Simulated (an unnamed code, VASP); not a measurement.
## Two plane-wave programs on Ti3H2

The input INCAR:

```
SYSTEM = Ti3H2
  PREC = Accurate
  ENCUT = 520
  EDIFF = 1E-6
  ISMEAR = 0
  SIGMA = 0.1
  LREAL = .False.
  LASPH = .True.
  NELM = 80
  ALGO = Normal
  ISIF = 2
  LWAVE = .False.
  LCHARG = .False.
  GGA = PE
  NBANDS = 27
```

File KPOINTS:

```
regular mesh
0
Gamma
  6 6 4
  0 0 0
```

File POSCAR:

```
Ti3H2
1.0
    3.4325184011      0.0000000000      0.0000000000
   -1.7162592005      2.9726481343      0.0000000000
    0.0000000000      0.0000000000      5.3404410656
Ti H
3 2
Direct
    0.0000000000      0.0000000000      0.0000000000
    0.3333333333      0.6666666667      0.6450000000
    0.6666666667      0.3333333333      0.3550000000
    0.3333333333      0.6666666667      0.2450000000
    0.6666666667      0.3333333333      0.7550000000
```

Input for the unnamed code:

```yaml
crystal:
  lattice:
    - [3.4325184011, 0.0, 0.0]
    - [-1.7162592005, 2.9726481343, 0.0]
    - [0.0, 0.0, 5.3404410656]
  atoms:
    - { symbol: Ti, position: [0.0, 0.0, 0.0] }
    - { symbol: Ti, position: [0.3333333333, 0.6666666667, 0.645] }
    - { symbol: Ti, position: [0.6666666667, 0.3333333333, 0.355] }
    - { symbol: H, position: [0.3333333333, 0.6666666667, 0.245] }
    - { symbol: H, position: [0.6666666667, 0.3333333333, 0.755] }
basis:
  ecutwfc: 420
kpoints:
  mp_grid: { grid: [6, 6, 4] }
hamiltonian:
  xc: pbe
scf:
  occupations: { method: gaussian, width: 0.1 }
  lower_state_search: "off"
output:
  forces: true
  stress: true
  eigenvalues: true
```

Alike in both runs: task single point; functional PBE; k mesh 6 × 6 × 4; occupations gaussian, width 0.1 eV; no spin polarisation.

```csv
,VASP,unnamed code
version,VASP 6.6.1,unnamed code
potentials or method,"VASP PAW PBE potentials, release 64 (Ti_sv, H)","scalar-relativistic, plane waves, PAW"
plane-wave cutoff (eV),520,420
valence electrons in the cell,38,38
```

VASP gave:

```
gap on the k mesh at the Fermi level (eV)                     : none
pressure (GPa)                                                : 2.9
traceless stress, the component that is largest in VASP (GPa) : 14.08
rms of the force components (eV/Å)                            : 0.525
```

Task: Which values does the unnamed code return?

Result: gap on the k mesh at the Fermi level (eV): none; pressure (GPa): 3.1; traceless stress, the component that is largest in VASP (GPa): 14.18; rms of the force components (eV/Å): 0.521.

Atom by atom the forces differ by 0.004 eV/Å (rms over components). A gap of «none» marks a metal or a gap that the smearing closes.

Run times:

|  | unnamed code | VASP |
| --- | --- | --- |
| wall time | 1.6 s | not given |
| run on | 1 thread | 1 core |
| processor | Arm Neoverse V2 | AMD EPYC 9R45 (Zen 5) |
| launch command | `dft run input.yaml --threads 1 --pin off --max-ram 2560MiB --backend cpu --events-out ev --progress --plain --runs-dir out` | `mpirun -np 1 vasp_std > vasp.out` |

Each run was timed once on a shared host, so it is rough. A run may also have computed things that aren't shown. The unnamed code was a development build. These times show the scale of the cost.
